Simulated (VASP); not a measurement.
# MnO2 (P4_2/mnm) in VASP: further runs, part 2 of 2

VASP 6.6.1.

**3. Single point, PBE+U, collinear spin, ferromagnetic start**

The input, INCAR:

```
PREC = Accurate ; ENCUT = 520
EDIFF = 1E-7 ; ISMEAR = 0
SIGMA = 0.05 ; LREAL = F
LASPH = T ; NELM = 150
ALGO = Normal ; ISIF = 2
LWAVE = F ; LCHARG = T
ISPIN = 2 ; MAGMOM = 6 6 0 0 0 0
LORBIT = 11 ; NUPDOWN = 12.0
LMAXMIX = 4 ; LDAU = T
LDAUTYPE = 2 ; LDAUL = 2 -1
LDAUU = 5.9 0 ; LDAUJ = 0 0
LDAUPRINT = 1 ; GGA = PE
LELF = T ; LVHAR = T
NBANDS = 38
```

The input, KPOINTS:

```
regular mesh
0
Gamma
  5 5 8
```

The input, POSCAR:

```
MnO2
1.0
    4.4000000000      0.0000000000      0.0000000000
    0.0000000000      4.4000000000      0.0000000000
    0.0000000000      0.0000000000      2.8700000000
Mn O
2 4
Direct
    0.0000000000      0.0000000000      0.0000000000
    0.5000000000      0.5000000000      0.5000000000
    0.3030000000      0.3030000000      0.0000000000
    0.1970000000      0.8030000000      0.5000000000
    0.6970000000      0.6970000000      0.0000000000
    0.8030000000      0.1970000000      0.5000000000
```

Potentials or basis: VASP PAW PBE potentials, release 64 (Mn_pv, O).

Launch:

```bash
cat potpaw_PBE.64/Mn_pv/POTCAR potpaw_PBE.64/O/POTCAR > POTCAR
mpirun -np 1 vasp_std > vasp.out
```

OUTCAR:

```text
PREC = Accurate
   ENCUT = 520
   EDIFF = 1E-7
   ISMEAR = 0
   LREAL = F
   LASPH = T
   NELM = 150
   ISIF = 2
   ISPIN = 2
   LORBIT = 11
   NUPDOWN = 12.0
   GGA = PE

 ion  position               nearest neighbor table
   1  0.000  0.000  0.000-   3 1.89   5 1.89   4 1.89   6 1.89   4 1.89   6 1.89
   2  0.500  0.500  0.500-   4 1.89   6 1.89   5 1.89   3 1.89   3 1.89   5 1.89
   3  0.303  0.303  0.000-   1 1.89   2 1.89   2 1.89
   4  0.197  0.803  0.500-   2 1.89   1 1.89   1 1.89
   5  0.697  0.697  0.000-   1 1.89   2 1.89   2 1.89
   6  0.803  0.197  0.500-   2 1.89   1 1.89   1 1.89

  LATTYP: Found a simple tetragonal cell.
 ALAT       =     4.4000000000
 C/A-ratio  =     0.6522727273

  Lattice vectors:

 A1 = (   4.4000000000,   0.0000000000,   0.0000000000)
 A2 = (   0.0000000000,   4.4000000000,   0.0000000000)
 A3 = (   0.0000000000,   0.0000000000,   2.8700000000)

Analysis of symmetry for initial positions (statically):
[... 2211 lines left out ...]
  -------------------------------------------------------------------------------------
  Total       24.4385861     24.4385861     35.3700246      0.0000000      0.0000000      0.0000000
  in kB      704.6921092    704.6921092   1019.9025909      0.0000000      0.0000000      0.0000000
  external PRESSURE =     809.7622698 kB  Pullay stress =       0.0000000 kB

 VOLUME and BASIS-vectors are now :
 -----------------------------------------------------------------------------
  energy-cutoff  :      520.00
  volume of cell :       55.56
      direct lattice vectors                 reciprocal lattice vectors
     4.400000000  0.000000000  0.000000000     0.227272727  0.000000000  0.000000000
     0.000000000  4.400000000  0.000000000     0.000000000  0.227272727  0.000000000
     0.000000000  0.000000000  2.870000000     0.000000000  0.000000000  0.348432056

 POSITION                                       TOTAL-FORCE (eV/Angst)
 -----------------------------------------------------------------------------------
      0.00000      0.00000      0.00000         0.000000      0.000000     -0.000000
      2.20000      2.20000      1.43500         0.000000      0.000000     -0.000000
      1.33320      1.33320      0.00000        -1.824391     -1.824391     -0.000000
      0.86680      3.53320      1.43500         1.824391     -1.824391     -0.000000
      3.06680      3.06680      0.00000         1.824391      1.824391      0.000000
      3.53320      0.86680      1.43500        -1.824391      1.824391     -0.000000
 -----------------------------------------------------------------------------------
    total drift:                                0.000000      0.000000      0.000000

  FREE ENERGIE OF THE ION-ELECTRON SYSTEM (eV)
  ---------------------------------------------------
  free  energy   TOTEN  =       -32.2608603874 eV

  energy  without entropy=      -32.2564084562  energy(sigma->0) =      -32.25863442

 total charge

# of ion       s       p       d       tot
------------------------------------------
    1        0.339   6.441   5.159  11.940
    2        0.339   6.441   5.159  11.940
    3        1.602   3.402   0.000   5.004
    4        1.602   3.402   0.000   5.004
    5        1.602   3.402   0.000   5.004
    6        1.602   3.402   0.000   5.004
--------------------------------------------------
tot          7.085  26.490  10.319  43.894

 magnetization (x)

# of ion       s       p       d       tot
------------------------------------------
    1        0.021   0.044   4.231   4.296
    2        0.021   0.044   4.231   4.296
    3        0.022   0.642   0.000   0.664
    4        0.022   0.642   0.000   0.664
    5        0.022   0.642   0.000   0.664
    6        0.022   0.642   0.000   0.664
--------------------------------------------------
tot          0.131   2.657   8.462  11.250
```

stdout:

```text
POSCAR found type information on POSCAR MnO
 POSCAR found :  2 types and       6 ions
 scaLAPACK will be used
 LDA part: xc-table for (Slater+PW92), standard interpolation
 POSCAR, INCAR and KPOINTS ok, starting setup
 FFT: planning ... GRIDC
 FFT: planning ... GRID_SOFT
 FFT: planning ... GRID
 WAVECAR not read
 entering main loop
```

It took 98 s on 1 thread of AMD EPYC 9R45 (Zen 5), shared host; peak memory 0.22 GiB.

Results:

```
Free energy                                           : -32.2609 eV
Pressure                                              : 81.0 GPa
Largest force                                         : 2.580 eV/Å
Net moment                                            : 12.00 μB per cell
Site moments                                          : Mn +4.30; O +0.66 μB
Valence electrons inside the program's atomic spheres : Mn 11.94; O 5.00
```

Forces on the atoms (eV/Å):
```
Mn   0.000  0.000  0.000
Mn   0.000  0.000  0.000
O   -1.824 -1.824  0.000
O    1.824 -1.824  0.000
O    1.824  1.824  0.000
O   -1.824  1.824  0.000
```

Stress tensor (GPa, compression positive):
```
 70.47   0.00   0.00
  0.00  70.47   0.00
  0.00   0.00 101.99
```

Eigenvalues of the final occupation matrices:
```tsv
site	spin	trace	eigenvalues
site 1 d	1	4.72	0.82 0.96 0.96 0.97 1.01
site 1 d	2	0.48	0.03 0.04 0.04 0.18 0.19
site 2 d	1	4.72	0.82 0.96 0.96 0.97 1.01
site 2 d	2	0.48	0.03 0.04 0.04 0.18 0.19
```

Caveat: the stress differs along the axes, from 70 to 102 GPa; the total moment is fixed, so each spin has its own Fermi level and the state may be an excited one; the run started ferromagnetic, and an antiferromagnetic order may lie lower in energy; forces of over 1 eV/Å act on the atoms, so gaps and moduli don't describe the material at rest. The state reached can hang on the start; a lower one may exist.

**4. Single point, PBE+U, collinear spin, ferromagnetic start**

The input, INCAR:

```
  PREC = Accurate
  ENCUT = 520
  EDIFF = 1E-7
  ISMEAR = 0
  SIGMA = 0.05
  LREAL = F
  LASPH = T
  NELM = 150
  ALGO = Normal
  ISIF = 2
  LWAVE = F
  LCHARG = F
  ISPIN = 2
  MAGMOM = 1 1 0 0 0 0
  LORBIT = 11
  NUPDOWN = 2.0
  LMAXMIX = 4
  LDAU = T
  LDAUTYPE = 2
  LDAUL = 2 -1
  LDAUU = 5.9 0
  LDAUJ = 0 0
  LDAUPRINT = 1
  GGA = PE
  NBANDS = 38
```

KPOINTS is that of step 3.

POSCAR is that of step 3.

Potentials or basis: VASP PAW PBE potentials, release 64 (Mn_pv, O).

Launch:

```bash
cat potpaw_PBE.64/Mn_pv/POTCAR potpaw_PBE.64/O/POTCAR > POTCAR
mpirun -np 1 vasp_std > vasp.out
```

OUTCAR:

```text
PREC = Accurate
   ENCUT = 520
   EDIFF = 1E-7
   ISMEAR = 0
   LREAL = F
   LASPH = T
   NELM = 150
   ISIF = 2
   ISPIN = 2
   LORBIT = 11
   NUPDOWN = 2.0
   GGA = PE

 ion  position               nearest neighbor table
   1  0.000  0.000  0.000-   3 1.89   5 1.89   4 1.89   6 1.89   4 1.89   6 1.89
   2  0.500  0.500  0.500-   4 1.89   6 1.89   5 1.89   3 1.89   3 1.89   5 1.89
   3  0.303  0.303  0.000-   1 1.89   2 1.89   2 1.89
   4  0.197  0.803  0.500-   2 1.89   1 1.89   1 1.89
   5  0.697  0.697  0.000-   1 1.89   2 1.89   2 1.89
   6  0.803  0.197  0.500-   2 1.89   1 1.89   1 1.89

  LATTYP: Found a simple tetragonal cell.
[... 2237 lines left out ...]
      0.00000      0.00000      0.00000         0.000000     -0.000000      0.000000
      2.20000      2.20000      1.43500         0.000000     -0.000000      0.000000
      1.33320      1.33320      0.00000         0.131810      0.131810      0.000000
      0.86680      3.53320      1.43500        -0.131810      0.131810      0.000000
      3.06680      3.06680      0.00000        -0.131810     -0.131810     -0.000000
      3.53320      0.86680      1.43500         0.131810     -0.131810     -0.000000
 -----------------------------------------------------------------------------------
    total drift:                                0.000000      0.000000      0.000000

  FREE ENERGIE OF THE ION-ELECTRON SYSTEM (eV)
  ---------------------------------------------------
  free  energy   TOTEN  =       -37.5384117018 eV

  energy  without entropy=      -37.5384116481  energy(sigma->0) =      -37.53841167

 total charge

# of ion       s       p       d       tot
------------------------------------------
    1        0.361   6.481   4.832  11.674
    2        0.361   6.481   4.832  11.674
    3        1.567   3.486   0.000   5.053
    4        1.567   3.486   0.000   5.053
    5        1.567   3.486   0.000   5.053
    6        1.567   3.486   0.000   5.053
--------------------------------------------------
tot          6.992  26.904   9.663  43.559

 magnetization (x)

# of ion       s       p       d       tot
------------------------------------------
    1        0.013   0.019   1.184   1.217
    2        0.013   0.019   1.184   1.217
    3       -0.003  -0.102   0.000  -0.105
    4       -0.003  -0.102   0.000  -0.105
    5       -0.003  -0.102   0.000  -0.105
    6       -0.003  -0.102   0.000  -0.105
--------------------------------------------------
tot          0.013  -0.367   2.369   2.015
```

OSZICAR:

```text
N       E                     dE             d eps       ncg     rms          rms(c)
DAV:   1     0.636017326047E+03    0.63602E+03   -0.27027E+04  4646   0.160E+03
DAV:   2     0.993619261097E+01   -0.62608E+03   -0.57077E+03  4756   0.474E+02
DAV:   3    -0.470267626200E+02   -0.56963E+02   -0.55484E+02  5052   0.153E+02
[... 14 lines left out ...]
DAV:  18    -0.375383982265E+02   -0.10730E-03   -0.69136E-05  5132   0.119E-01    0.283E-02
DAV:  19    -0.375384070136E+02   -0.87871E-05   -0.25745E-05  5084   0.366E-02    0.190E-02
DAV:  20    -0.375384095966E+02   -0.25830E-05   -0.37651E-06  5034   0.174E-02    0.112E-02
DAV:  21    -0.375384110059E+02   -0.14093E-05   -0.13982E-06  5418   0.126E-02    0.504E-03
DAV:  22    -0.375384116692E+02   -0.66332E-06   -0.82032E-07  4826   0.573E-03    0.342E-03
DAV:  23    -0.375384117018E+02   -0.32515E-07   -0.14729E-07  3476   0.479E-03
   1 F= -.37538412E+02 E0= -.37538412E+02  d E =-.536299E-07  mag=     2.0000
```

stdout:

```text
POSCAR found type information on POSCAR MnO
 POSCAR found :  2 types and       6 ions
 scaLAPACK will be used
 LDA part: xc-table for (Slater+PW92), standard interpolation
 POSCAR, INCAR and KPOINTS ok, starting setup
 FFT: planning ... GRIDC
 FFT: planning ... GRID_SOFT
 FFT: planning ... GRID
 WAVECAR not read
 entering main loop
```

Wall time 2.1 min (1 thread of AMD EPYC 9R45 (Zen 5), shared host); peak memory 0.22 GiB.

What came out:

* Free energy: -37.5384 eV
* Pressure: 9.4 GPa
* Largest force: 0.186 eV/Å
* Net moment: 2.00 μB per cell
* Site moments: Mn +1.22; O -0.10 μB
* Valence electrons inside the program's atomic spheres: Mn 11.67; O 5.05

Forces in eV/Å, atoms in the order of the input:
```
Mn   0.000  0.000  0.000
Mn   0.000  0.000  0.000
O    0.132  0.132  0.000
O   -0.132  0.132  0.000
O   -0.132 -0.132  0.000
O    0.132 -0.132  0.000
```

Stress tensor (GPa, compression positive):
```
 7.77  0.00  0.00
 0.00  7.77  0.00
 0.00  0.00 12.52
```

Eigenvalues of the final occupation matrices:
| site | spin | trace | eigenvalues |
| --- | --- | --- | --- |
| site 1 d | 1 | 3.03 | 0.19 0.44 0.46 0.96 0.96 |
| site 1 d | 2 | 1.84 | 0.06 0.11 0.33 0.37 0.97 |
| site 2 d | 1 | 3.03 | 0.19 0.44 0.46 0.96 0.96 |
| site 2 d | 2 | 1.84 | 0.06 0.11 0.33 0.37 0.97 |

Caveat: the cell stands under pressure; the total moment is fixed, so each spin has its own Fermi level and the state may be an excited one; the run started ferromagnetic, and an antiferromagnetic order may lie lower in energy.

**5. Summary**

| potentials or basis | fixed moment (μB) | cutoff (eV) | pressure (GPa) | moment (μB) | largest force (eV/Å) |
| --- | --- | --- | --- | --- | --- |
| VASP PAW PBE potentials, release 64 (Mn_sv, O) | - | 700 | 11.2 | 6.02 | 0.26 |
| VASP PAW PBE potentials, release 64 (Mn_pv, O) | 12.0 | 520 | 81.0 | 12.00 | 2.58 |
| VASP PAW PBE potentials, release 64 (Mn_pv, O) | 2.0 | 520 | 9.4 | 2.00 | 0.19 |

Alike in all rows: task single point; level PBE+U; spin collinear, ferromagnetic start; Mn d U = 5.9 eV; cell as given; k mesh 5 × 5 × 8; smearing gaussian 0.05 eV.

Caveats: the run started ferromagnetic, and an antiferromagnetic order may lie lower in energy; the cell stands under pressure (at least some runs); the total moment is fixed, so each spin has its own Fermi level and the state may be an excited one (at least some runs); the stress differs along the axes, from 70 to 102 GPa (at least some runs); forces of over 1 eV/Å act on the atoms, so gaps and moduli don't describe the material at rest (at least some runs).

Total energies depend on the potentials used, so only differences within one code and one set of settings carry meaning.
